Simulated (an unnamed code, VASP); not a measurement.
## Two plane-wave programs on TaN

```
CELL_PARAMETERS angstrom
-0.17357 2.10419 2.10419
2.10419 -0.17357 2.10419
2.10419 2.10419 -0.17357
ATOMIC_POSITIONS crystal
Ta 0.50000 0.50000 0.50000
N 0.00000 0.00000 0.00000
```

Alike in both runs: task single point; functional PBEsol; k mesh 20 × 20 × 20; occupations gaussian, width 0.15 eV; no spin polarisation.

|  | VASP | unnamed code |
| --- | --- | --- |
| version | VASP 6.6.1 | unnamed code |
| potentials or method | VASP PAW PBE potentials, release 64 (Ta_sv_GW, N) | scalar-relativistic, plane waves, PAW |
| plane-wave cutoff (eV) | 700 | 520 |
| valence electrons in the cell | 18 | 18 |

|  | VASP | unnamed code | unnamed code less VASP |
| --- | --- | --- | --- |
| gap on the k mesh at the Fermi level (eV) | none | none | - |
| pressure (GPa) | 0.7 | 0.5 | -0.25 |
| traceless stress, the component that is largest in VASP (GPa) | 6.89 | 6.95 | +0.056 |

VASP's potentials were made for PBE, not for PBEsol, and the unnamed code warns of the same on its side. A gap of «none» marks a metal or a gap that the smearing closes.

Spin-orbit coupling is off throughout.

Run times:

- unnamed code: 5.7 s of wall time on 1 thread of an AMD EPYC 9R45 (Zen 5), started by `dft run input.yaml --threads 1 --pin off --max-ram 2048MiB --backend cpu --events-out ev --progress --plain --runs-dir out`.

Each time is that of a single run on a host shared with other jobs, which can slow it. A time includes anything else that the run computed. The unnamed code was a development build. These times show the scale of the cost.
